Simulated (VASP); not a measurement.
# Ta3Cr (Fm-3m) in VASP: a series of runs, part 2 of 2

VASP 6.6.1. Earlier steps stand in the parts before.

**3. Relaxation of cell and atoms, PBE**

This run uses another cell than the first one, of 16.51 Å³/atom.

Contents of INCAR:

```
ALGO     = Fast           # electronic algorithm
EDIFF    = 1E-7           # SCF threshold, eV
EDIFFG   = -0.01          # ionic threshold
ENCUT    = 600            # plane-wave cutoff, eV
GGA      = PE             # functional
IBRION   = 2              # ionic algorithm
ISIF     = 3              # what is computed and relaxed
ISMEAR   = 0              # smearing method
LASPH    = T              # aspherical terms in the spheres
LCHARG   = F              # write CHGCAR
LREAL    = F              # projectors in reciprocal space
LWAVE    = F              # write WAVECAR
NELM     = 80             # most SCF steps
NSW      = 100            # ionic steps
PREC     = Accurate       # precision mode
SIGMA    = 0.1            # smearing width, eV
```

Contents of KPOINTS:

```
k-points
0
Gamma
  12 12 12
```

Contents of POSCAR:

```
Ta3Cr
1.0
    0.0000000000      3.2084458077      3.2084458077
    3.2084458077      0.0000000000      3.2084458077
    3.2084458077      3.2084458077      0.0000000000
Ta Cr
3 1
Direct
    0.2500000000      0.2500000000      0.2500000000
    0.7500000000      0.7500000000      0.7500000000
    0.5000000000      0.5000000000      0.5000000000
    0.0000000000      0.0000000000      0.0000000000
```

Potentials or basis: VASP PAW PBE potentials, release 64 (Ta_pv, Cr_pv).

The run is started by

```bash
$ cat potpaw_PBE.64/Ta_pv/POTCAR potpaw_PBE.64/Cr_pv/POTCAR > POTCAR
$ mpirun -np 1 vasp_std > vasp.out
```

OUTCAR:

```text
EDIFF = 1E-7
   EDIFFG = -0.01
   ENCUT = 600
   GGA = PE
   IBRION = 2
   ISIF = 3
   ISMEAR = 0
   LASPH = T
   LREAL = F
   NELM = 80
   NSW = 100
   PREC = Accurate

 ion  position               nearest neighbor table
   1  0.250  0.250  0.250-   4 2.78   4 2.78   4 2.78   3 2.78   3 2.78   3 2.78   4 2.78   3 2.78
                             2 3.21   2 3.21   2 3.21   2 3.21   2 3.21   2 3.21
   2  0.750  0.750  0.750-   3 2.78   3 2.78   3 2.78   4 2.78   4 2.78   4 2.78   4 2.78   3 2.78
                             1 3.21   1 3.21   1 3.21   1 3.21   1 3.21   1 3.21
   3  0.500  0.500  0.500-   1 2.78   1 2.78   1 2.78   2 2.78   2 2.78   2 2.78   2 2.78   1 2.78
                             4 3.21   4 3.21   4 3.21   4 3.21   4 3.21   4 3.21
   4  0.000  0.000  0.000-   2 2.78   2 2.78   2 2.78   1 2.78   1 2.78   1 2.78   2 2.78   1 2.78
                             3 3.21   3 3.21   3 3.21   3 3.21   3 3.21   3 3.21

  LATTYP: Found a face centered cubic cell.
 ALAT       =     6.4168916154

  Lattice vectors:

 A1 = (   0.0000000000,   3.2084458077,   3.2084458077)
 A2 = (   3.2084458077,   0.0000000000,   3.2084458077)
 A3 = (   3.2084458077,   3.2084458077,   0.0000000000)

Analysis of symmetry for initial positions (statically):
=====================================================================
 Subroutine PRICEL returns:
 Original cell was already a primitive cell.

 Routine SETGRP: Setting up the symmetry group for a
 face centered cubic supercell.

 Subroutine GETGRP returns: Found 48 space group operations
 (whereof 48 operations were pure point group operations)
 out of a pool of 48 trial point group operations.

The static configuration has the point symmetry O_h .

Analysis of symmetry for dynamics (positions and initial velocities):
=====================================================================
 Subroutine PRICEL returns:
 Original cell was already a primitive cell.

 Routine SETGRP: Setting up the symmetry group for a
 face centered cubic supercell.

[... 137 lines left out ...]
   LEPSILON=     F    determine dielectric tensor
   LRPA    =     F    only Hartree local field effects (RPA)
 conjugate gradient relaxation of ions
 non-spin polarized calculation
 RMM-DIIS sequential band-by-band and
 Gauss-broadening in eV      SIGMA  =   0.10
  energy-cutoff  :      600.00
  volume of cell :       66.06
 maximum number of plane-waves:      2229
   NGX = 19   NGY = 19   NGZ = 19

--------------------------------------- Ionic step        1  -------------------------------------------

 number of electron      44.9999999 magnetization

 Free energy of the ion-electron system (eV)
  ---------------------------------------------------
  ext. energy  EPLUGINS =         0.00000000
  ---------------------------------------------------
  free energy    TOTEN  =       -44.65063103 eV

  energy without entropy =      -44.62629291  energy(sigma->0) =      -44.63846197

------------------------ aborting loop because EDIFF is reached ----------------------------------------

  FORCE on cell =-STRESS in cart. coord.  units (eV):
  Direction    XX          YY          ZZ          XY          YZ          ZX
  --------------------------------------------------------------------------------------
  -------------------------------------------------------------------------------------
  Total        0.6179860      0.6179860      0.6179860      0.0000000     -0.0000000     -0.0000000
  in kB       14.9890837     14.9890837     14.9890837      0.0000000     -0.0000000     -0.0000000
  external PRESSURE =      14.9890837 kB  Pullay stress =       0.0000000 kB
[... 63 lines left out ...]
--------------------------------------- Ionic step        3  -------------------------------------------

 number of electron      45.0000001 magnetization

 Free energy of the ion-electron system (eV)
  ---------------------------------------------------
  ext. energy  EPLUGINS =         0.00000000
  ---------------------------------------------------
  free energy    TOTEN  =       -44.65287918 eV

  energy without entropy =      -44.62848554  energy(sigma->0) =      -44.64068236

 E-fermi :   6.2226     XC(G=0): -12.7242

 val. band max:        6.2212185611   @ k =   0.3333   0.2500   0.0000
 cond. band min:       6.2296999366   @ k =  -0.1667   0.0833   0.0000
 fundamental gap:      0.0084813754
 Fermi energy:         6.2226306911

 k-point     1 :       0.0000    0.0000    0.0000
  band No.  band energies     occupation
      1     -36.3188      2.00000
      2     -36.3188      2.00000
      3     -36.3188      2.00000
      4     -27.6286      2.00000
      5     -27.6286      2.00000
      6     -27.6286      2.00000
[... 709 lines left out ...]
     26       8.3057      0.00000
     27       8.6101      0.00000

 [... further k-points ...]

------------------------ aborting loop because EDIFF is reached ----------------------------------------

  FORCE on cell =-STRESS in cart. coord.  units (eV):
  Direction    XX          YY          ZZ          XY          YZ          ZX
  --------------------------------------------------------------------------------------
  -------------------------------------------------------------------------------------
  Total       -0.0046046     -0.0046046     -0.0046046     -0.0000000      0.0000000     -0.0000000
  in kB       -0.1108619     -0.1108619     -0.1108619     -0.0000000      0.0000000     -0.0000000
  external PRESSURE =      -0.1108619 kB  Pullay stress =       0.0000000 kB
[... 19 lines left out ...]
  FREE ENERGIE OF THE ION-ELECTRON SYSTEM (eV)
  ---------------------------------------------------
  free  energy   TOTEN  =       -44.6528791771 eV

  energy  without entropy=      -44.6284855355  energy(sigma->0) =      -44.64068236

 reached required accuracy - stopping structural energy minimisation
```

OSZICAR:

```text
N       E                     dE             d eps       ncg     rms          rms(c)
DAV:   1     0.500766344404E+03    0.50077E+03   -0.27126E+04  3888   0.196E+03
DAV:   2    -0.199077160213E+02   -0.52067E+03   -0.51213E+03  3959   0.559E+02
DAV:   3    -0.480603782844E+02   -0.28153E+02   -0.26645E+02  5301   0.110E+02
DAV:   4    -0.488901730895E+02   -0.82979E+00   -0.81595E+00  4554   0.169E+01
[... 43 lines left out ...]
RMM:   9    -0.446528817244E+02   -0.23868E-05   -0.11651E-04  4892   0.526E-02    0.209E-02
RMM:  10    -0.446528828743E+02   -0.11499E-05   -0.30208E-05  4833   0.232E-02    0.197E-02
RMM:  11    -0.446528790047E+02    0.38696E-05   -0.15157E-05  4375   0.216E-02    0.372E-03
RMM:  12    -0.446528791717E+02   -0.16697E-06   -0.23425E-06  3737   0.795E-03    0.104E-03
RMM:  13    -0.446528791771E+02   -0.54633E-08   -0.47676E-07  2867   0.331E-03
   3 F= -.44652879E+02 E0= -.44640682E+02  d E =-.224815E-02
```

CONTCAR:

```text
Ta3Cr
   1.00000000000000
     0.0000000000000000    3.2163453073989099    3.2163453073989099
     3.2163453073989099   -0.0000000000000000    3.2163453073989099
     3.2163453073989099    3.2163453073989099    0.0000000000000000
  Ta              Cr
     3     1
Direct
     0.2500000000000000    0.2500000000000000    0.2500000000000000
     0.7500000000000000    0.7500000000000000    0.7500000000000000
     0.5000000000000000    0.5000000000000000    0.5000000000000000
     0.0000000000000000    0.0000000000000000    0.0000000000000000

  0.00000000E+00  0.00000000E+00  0.00000000E+00
  0.00000000E+00  0.00000000E+00  0.00000000E+00
  0.00000000E+00  0.00000000E+00  0.00000000E+00
  0.00000000E+00  0.00000000E+00  0.00000000E+00
```

Run time: 3.3 min. Hardware: 1 thread of Intel Xeon 6975P-C (Granite Rapids), shared host; peak memory 0.32 GiB.

Results:

* Free energy: -44.6529 eV
* Relaxed volume: 16.64 Å³/atom
* Relaxed cell: a = 4.549 Å, b = 4.549 Å, c = 4.549 Å, α = 60.00°, β = 60.00°, γ = 60.00°
* Space group after relaxing (to 0.1 Å): Fm-3m (No. 225)
* Energy gained by relaxing: 0.6 meV/atom
* Ionic steps: 3
* Pressure after relaxing: 0.0 GPa
* Band gap on the k mesh: zero (an odd number of electrons rules out a gap without spin polarisation)

Step by step:
```tsv
step	energy change (eV)	largest force (eV/Å)	pressure (GPa)	volume (Å³)
1	0.0000	0.0000	1.50	66.06
2	0.0070	0.0000	-2.95	67.54
3	-0.0022	0.0000	-0.01	66.55
```

Final structure:
```
Ta Cr
1.0
     0.00000    3.21635    3.21635
     3.21635    0.00000    3.21635
     3.21635    3.21635    0.00000
Ta Cr
3 1
Direct
  0.25000 0.25000 0.25000
  0.75000 0.75000 0.75000
  0.50000 0.50000 0.50000
  0.00000 0.00000 0.00000
```

Caveat: spin-orbit coupling is left out, which moves the levels of the heavy elements; the run has no spin polarisation. Spin polarisation is off, so any magnetic state and its effect on volume and gap are missing.
